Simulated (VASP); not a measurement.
# LaSCl in VASP: single point with PBE+D3(BJ)

Aim: the single point of LaSCl with PBE+D3(BJ).

Everything below comes from runs of VASP 6.6.1. Logs are shortened: lines on timing, memory, paths and dates and some standing lists are left out, and cuts for length are marked.

**1. The cell of the first run**

The cell holds a slab with vacuum, 3 atoms: a = 4.330 Å, b = 4.330 Å, c = 32.000 Å, α = 90.00°, β = 90.00°, γ = 120.00°.

**2. Single point, PBE+D3(BJ)**

Contents of INCAR:

```
PREC     = Accurate       # precision mode
ENCUT    = 400            # plane-wave cutoff, eV
EDIFF    = 1E-6           # SCF threshold, eV
ISMEAR   = 0              # smearing method
SIGMA    = 0.02           # smearing width, eV
LREAL    = False          # projectors in reciprocal space
LASPH    = True           # aspherical terms in the spheres
NELM     = 200            # most SCF steps
ALGO     = Normal         # electronic algorithm
ISIF     = 2              # what is computed and relaxed
LWAVE    = False          # write WAVECAR
LCHARG   = False          # write CHGCAR
LDIPOL   = True         
IDIPOL   = 3            
DIPOL    = 0.5 0.5 0.500
GGA      = PE             # functional
IVDW     = 12             # dispersion correction
NBANDS   = 19             # bands
GGA_COMPAT= False        
LMAXMIX  = 6              # l up to which the mixer works
NELMDL   = -8
```

Contents of KPOINTS:

```
regular mesh
0
Gamma
  6 6 1
```

Contents of POSCAR:

```
LaSCl
1.0
    4.3297112017      0.0000000000      0.0000000000
   -2.1648556008      3.7496398917      0.0000000000
    0.0000000000      0.0000000000     32.0000000000
La S Cl
1 1 1
Direct
    0.0000000000      0.0000000000      0.5047081028
    0.3333333333      0.6666666667      0.5415792207
    0.6666666667      0.3333333333      0.4537126765
```

Potentials or basis: VASP PAW PBE potentials, release 64 (La, S, Cl).

On the command line:

```bash
$ cat potpaw_PBE.64/La/POTCAR potpaw_PBE.64/S/POTCAR potpaw_PBE.64/Cl/POTCAR > POTCAR
$ mpirun -np 1 vasp_std > vasp.out
```

OUTCAR:

```text
PREC = Accurate
   ENCUT = 400
   EDIFF = 1E-6
   ISMEAR = 0
   LREAL = False
   LASPH = True
   NELM = 200
   ISIF = 2
   GGA = PE
   IVDW = 12
   NELMDL = -8
 IVDW          = 12

 ion  position               nearest neighbor table
   1  0.000  0.000  0.505-   2 2.76   2 2.76   2 2.76   3 2.99   3 2.99   3 2.99
   2  0.333  0.667  0.542-   1 2.76   1 2.76   1 2.76
   3  0.667  0.333  0.454-   1 2.99   1 2.99   1 2.99

  LATTYP: Found a hexagonal cell.
 ALAT       =     4.3297112017
 C/A-ratio  =     7.3907931752

  Lattice vectors:

 A1 = (   4.3297112017,   0.0000000000,   0.0000000000)
 A2 = (  -2.1648556008,   3.7496398917,   0.0000000000)
 A3 = (   0.0000000000,   0.0000000000,  32.0000000000)

Analysis of symmetry for initial positions (statically):
=====================================================================
 Subroutine PRICEL returns:
 Original cell was already a primitive cell.

 Routine SETGRP: Setting up the symmetry group for a
 hexagonal supercell.

 Subroutine GETGRP returns: Found  6 space group operations
 (whereof  6 operations were pure point group operations)
 out of a pool of 24 trial point group operations.

The static configuration has the point symmetry C_3v.

Analysis of symmetry for dynamics (positions and initial velocities):
=====================================================================
 Subroutine PRICEL returns:
 Original cell was already a primitive cell.

 Routine SETGRP: Setting up the symmetry group for a
 hexagonal supercell.

 Subroutine GETGRP returns: Found  6 space group operations
 (whereof  6 operations were pure point group operations)
 out of a pool of 24 trial point group operations.

The dynamic configuration has the point symmetry C_3v.

 Subroutine INISYM returns: Found  6 space group operations
 (whereof  6 operations are pure point group operations),
 and found     1 'primitive' translations

----------------------------------------------------------------------------------------

                                     Primitive cell

  volume of cell :     519.5155

  direct lattice vectors                    reciprocal lattice vectors
     4.329711202  0.000000000  0.000000000     0.230962287  0.133346138  0.000000000
    -2.164855601  3.749639892  0.000000000     0.000000000  0.266692277  0.000000000
     0.000000000  0.000000000 32.000000000     0.000000000  0.000000000  0.031250000

  length of vectors
     4.329711202  4.329711202 32.000000000     0.266692277  0.266692277  0.031250000
[... 69 lines left out ...]
   IBRION =     -1    ionic relax: 0-MD 1-quasi-New 2-CG
   NFREE  =      0    steps in history (QN), initial steepest desc. (CG)
   ISIF   =      2    stress and relaxation
   ISYM   =      2    0-nonsym 1-usesym 2-fastsym
   POTIM  = 0.5000    time-step for ionic-motion
   TEBEG  =    0.0;   TEEND  =   0.0 temperature during run
   PSTRESS=    0.0 pullay stress
   NELECT =      24.0000    total number of electrons
   NUPDOWN=      -1.0000    fix difference up-down
   EMIN   =  10.00;   EMAX   =-10.00  energy-range for DOS
   EFERMI =   0.00;   METHOD = LEGACY
   ISMEAR =     0;   SIGMA  =   0.02  broadening in eV -4-tet -1-fermi 0-gaus
   EFERMI_NEDOS =   21; number of points for ismear=-14 and -15
   IALGO  =     38    algorithm
   IMIX   =      4    mixing-type and parameters
     AMIX     =   0.40;   BMIX     =  1.00
     AMIX_MAG =   1.60;   BMIX_MAG =  1.00
  volume/ion in A,a.u.               =     173.17      1168.62
  Fermi-wavevector in a.u.,A,eV,Ry     =   0.587416  1.110055  4.694793  0.345058
  Thomas-Fermi vector in A             =   1.634281
   LORBIT       =      0    0 simple, 1 ext, 2 COOP (PROOUT), +10 PAW based schemes
   GGA     = PE    functional components
   LHFCALC =     F    Hartree Fock is set to
   AEXX    =    0.0000 exact exchange contribution
   IVDW    =    12    specifies the selected vdW correction
   LEPSILON=     F    determine dielectric tensor
   LRPA    =     F    only Hartree local field effects (RPA)
 non-spin polarized calculation
 Gauss-broadening in eV      SIGMA  =   0.02
  energy-cutoff  :      400.00
  volume of cell :      519.52
 maximum number of plane-waves:      9489
   NGX = 15   NGY = 15   NGZ =105

 number of electron      24.0000000 magnetization

 dipolmoment           0.000000      0.000000      0.060360 electrons x Angstroem

 Free energy of the ion-electron system (eV)
  ---------------------------------------------------
  ext. energy  EPLUGINS =         0.00000000
  ---------------------------------------------------
  free energy    TOTEN  =       -17.37619507 eV

  energy without entropy =      -17.37619507  energy(sigma->0) =      -17.37619507

 E-fermi :  -5.0360     XC(G=0):  -1.7886

 val. band max:       -5.1811234677   @ k =   0.5000  -0.0000   0.0000
 cond. band min:      -1.6144549915   @ k =   0.3333   0.0000   0.0000
 fundamental gap:      3.5666684762
 Fermi energy:        -5.0360113509

 k-point     1 :       0.0000    0.0000    0.0000
  band No.  band energies     occupation
      1     -36.0684      2.00000
      2     -20.3501      2.00000
      3     -19.6821      2.00000
      4     -19.6821      2.00000
      5     -18.7713      2.00000
      6     -14.8643      2.00000
[... 131 lines left out ...]
      6     -14.5398      2.00000
[... 11 lines left out ...]
     18      -1.0757      0.00000
     19      -1.0542      0.00000

------------------------ aborting loop because EDIFF is reached ----------------------------------------

 vacuum level on the upper side and lower side of the slab       (xc-potential included)         0.324        -0.336

 Edisp (eV)   -0.50012

 E8    (eV) :    -0.2376

  FORCE on cell =-STRESS in cart. coord.  units (eV):
  Direction    XX          YY          ZZ          XY          YZ          ZX
  --------------------------------------------------------------------------------------
  -------------------------------------------------------------------------------------
  Total      -0.07866    -0.07866    -0.03851    -0.00000     0.00000     0.00000
  in kB      -0.24258    -0.24258    -0.11877    -0.00000     0.00000     0.00000
  external pressure =       -0.20 kB  Pullay stress =        0.00 kB

 VOLUME and BASIS-vectors are now :
 -----------------------------------------------------------------------------
  energy-cutoff  :      400.00
  volume of cell :      519.52
      direct lattice vectors                 reciprocal lattice vectors
     4.329711202  0.000000000  0.000000000     0.230962287  0.133346138  0.000000000
    -2.164855601  3.749639892  0.000000000     0.000000000  0.266692277  0.000000000
     0.000000000  0.000000000 32.000000000     0.000000000  0.000000000  0.031250000

 POSITION                                       TOTAL-FORCE (eV/Angst)
 -----------------------------------------------------------------------------------
      0.00000      0.00000     16.15066         0.000000      0.000000      0.001690
     -0.00000      2.49976     17.33054        -0.000000      0.000000     -0.005655
      2.16486      1.24988     14.51881         0.000000     -0.000000      0.003965
 -----------------------------------------------------------------------------------
    total drift:                               -0.000001      0.000000     -0.002963

  FREE ENERGIE OF THE ION-ELECTRON SYSTEM (eV)
  ---------------------------------------------------
  free  energy   TOTEN  =       -17.8763104173 eV

  energy  without entropy=      -17.8763104173  energy(sigma->0) =      -17.87631042

 vacuum level on the upper side and lower side of the slab         1.985         1.312
```

OSZICAR:

```text
N       E                     dE             d eps       ncg     rms          rms(c)
DAV:   1     0.265985489774E+03    0.26599E+03   -0.66140E+03   282   0.739E+02
DAV:   2     0.465359584847E+02   -0.21945E+03   -0.21403E+03   469   0.205E+02
DAV:   3    -0.145524314813E+02   -0.61088E+02   -0.60700E+02   342   0.136E+02
[... 18 lines left out ...]
DAV:  22    -0.173761754759E+02   -0.70376E-04   -0.28942E-06   274   0.624E-03    0.117E-03
DAV:  23    -0.173761826849E+02   -0.72090E-05   -0.20863E-07   177   0.310E-03    0.859E-04
DAV:  24    -0.173761931103E+02   -0.10425E-04   -0.54800E-07   265   0.316E-03    0.487E-04
DAV:  25    -0.173761944111E+02   -0.13008E-05   -0.59488E-08   160   0.224E-03    0.263E-04
DAV:  26    -0.173761950708E+02   -0.65971E-06   -0.39618E-08   154   0.139E-03
   1 F= -.17876310E+02 E0= -.17876310E+02  d E =-.128930E-25
```

Wall time 1.7 min (1 thread of Intel Xeon (Emerald Rapids), shared host); peak memory 0.45 GiB.

What came out:

- Free energy: -17.8763 eV
- Largest force: 0.006 eV/Å
- Band gap on the k mesh: 3.57 eV (least direct gap 3.64 eV)
- Dispersion energy per atom: -0.167 eV

Forces in eV/Å, atoms in the order of the input:
```
La   0.000  0.000  0.002
S    0.000  0.000 -0.006
Cl   0.000  0.000  0.004
```

Levels at points of the mesh, in eV from the valence-band top:
```csv
k point,band 10,band 11,band 12,band 13,band 14,band 15
"(0.00, 0.00, 0.00)",-0.48,-0.48,-0.46,3.81,3.95,3.95
"(0.50, 0.00, 0.00)",-0.67,-0.26,0.00,3.64,3.83,3.85
```

Caveat: spin-orbit coupling is left out, which moves the levels of the heavy elements.
